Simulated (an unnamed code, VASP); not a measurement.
**Two plane-wave programs on PbS**

```
CELL_PARAMETERS angstrom
-1.78096 1.78096 3.06813
1.78096 -1.78096 3.06813
1.78096 1.78096 -3.06813
ATOMIC_POSITIONS crystal
Pb 0.29191 0.29191 0.00000
S 0.70809 0.70809 0.00000
```

Alike in both runs: task relaxation of cell and atoms; functional PBE; k mesh 6 × 6 × 6; occupations gaussian, width 0.1 eV; no spin polarisation.

|  | VASP | unnamed code |
| --- | --- | --- |
| version | VASP 6.6.1 | unnamed code |
| potentials or method | VASP PAW PBE potentials, release 64 (Pb_d, S), cutoff 600 eV | scalar-relativistic, plane waves, PAW |
| valence electrons in the cell | 20 | 20 |

```csv
,VASP,unnamed code,unnamed code less VASP
"gap on the k mesh at the Fermi level, each at its own relaxed structure (eV)",0.69,0.49,-0.202
relaxed volume (Å³/atom),27.21,27.05,-0.164
relaxed cell length with the largest relative difference (Å),4.262,4.246,-0.0155
```

Neither program's run includes spin-orbit coupling. Noted on VASP's run: the volume moved by over 15 %.

Cost of the runs:

|  | VASP | unnamed code |
| --- | --- | --- |
| wall time | not given | 29 s |
| run on | 1 core | 1 thread |
| processor | AMD EPYC 9R45 (Zen 5) | Arm Neoverse V1 |
| launch command | `mpirun -np 1 vasp_std > vasp.out` | `dft run input.yaml --threads 1 --pin off --max-ram 2560MiB --backend cpu --events-out ev --progress --plain --runs-dir out` |

Each time is that of a single run on a host shared with other jobs, which can slow it. The unnamed code's time covers its whole relaxation, of 11 steps. The unnamed code was a development build.
